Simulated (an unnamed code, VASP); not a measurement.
**Two plane-wave programs on BeZn3Te4**

Contents of INCAR:

```
ALGO = Normal
EDIFF = 1E-7
EDIFFG = -0.08
ENCUT = 600
GGA = PE
IBRION = 2
ISIF = 3
ISMEAR = 0
LASPH = True
LCHARG = False
LREAL = False
LWAVE = False
NELM = 80
NSW = 36
PREC = Accurate
SIGMA = 0.2
```

The input KPOINTS:

```
k-points
0
Gamma
  3 3 3
```

File POSCAR:

```
BeZn3Te4
1.0
    5.8186087900      0.0000000000      0.0000000000
    0.0000000000      5.8186087900      0.0000000000
    0.0000000000      0.0000000000      5.8186087900
Be Zn Te
1 3 4
Direct
    0.0000000000      0.0000000000      0.0000000000
    0.0000000000      0.5000000000      0.5000000000
    0.5000000000      0.0000000000      0.5000000000
    0.5000000000      0.5000000000      0.0000000000
    0.3241948700      0.3241948700      0.3241948700
    0.6758051300      0.6758051300      0.3241948700
    0.6758051300      0.3241948700      0.6758051300
    0.3241948700      0.6758051300      0.6758051300
```

Input for the unnamed code:

```yaml
crystal:
  lattice:
    - [5.81860879, 0.0, 0.0]
    - [0.0, 5.81860879, 0.0]
    - [0.0, 0.0, 5.81860879]
  atoms:
    - { symbol: Be, position: [0.0, 0.0, 0.0] }
    - { symbol: Zn, position: [0.0, 0.5, 0.5] }
    - { symbol: Zn, position: [0.5, 0.0, 0.5] }
    - { symbol: Zn, position: [0.5, 0.5, 0.0] }
    - { symbol: Te, position: [0.32419487, 0.32419487, 0.32419487] }
    - { symbol: Te, position: [0.67580513, 0.67580513, 0.32419487] }
    - { symbol: Te, position: [0.67580513, 0.32419487, 0.67580513] }
    - { symbol: Te, position: [0.32419487, 0.67580513, 0.67580513] }
basis:
  ecutwfc: 420
kpoints:
  mp_grid: { grid: [3, 3, 3] }
hamiltonian:
  xc: pbe
scf:
  occupations: { method: gaussian, width: 0.2 }
  lower_state_search: "off"
output:
  forces: true
  stress: true
  eigenvalues: true
relax:
  adjacent_minimum: "off"
  f_tol: 0.08
  max_steps: 16
  cell: { stress_tol: 0.8 }
```

Alike in both runs: task relaxation of cell and atoms; functional PBE; k mesh 3 × 3 × 3; occupations gaussian, width 0.2 eV; no spin polarisation.

|  | VASP | unnamed code |
| --- | --- | --- |
| version | VASP 6.6.1 | unnamed code |
| potentials or method | VASP PAW PBE potentials, release 64 (Be, Zn, Te) | scalar-relativistic, plane waves, PAW |
| plane-wave cutoff (eV) | 600 | 420 |
| valence electrons in the cell | 62 | 102 |

```csv
,VASP,unnamed code,unnamed code less VASP
"gap on the k mesh at the Fermi level, each at its own relaxed structure (eV)",1.60,1.63,+0.026
relaxed volume (Å³/atom),27.74,27.60,-0.140
relaxed length of the cell vector where the two differ most in proportion (Å),6.054,6.044,-0.0102
```

VASP's potentials hold 62 valence electrons a cell and the unnamed code's 102, so a difference there can come from the potentials and not from the codes.

Neither program's run includes spin-orbit coupling.

Run times:

- unnamed code: 26 s of wall time on 1 thread of an Intel Xeon 6975P-C (Granite Rapids), started by `dft run input.yaml --threads 1 --pin off --max-ram 2560MiB --backend cpu --events-out ev --progress --plain --runs-dir out`.

Each run was timed once on a shared host, so it is rough. The unnamed code's time covers its whole relaxation, of 8 steps. The unnamed code was a development build.
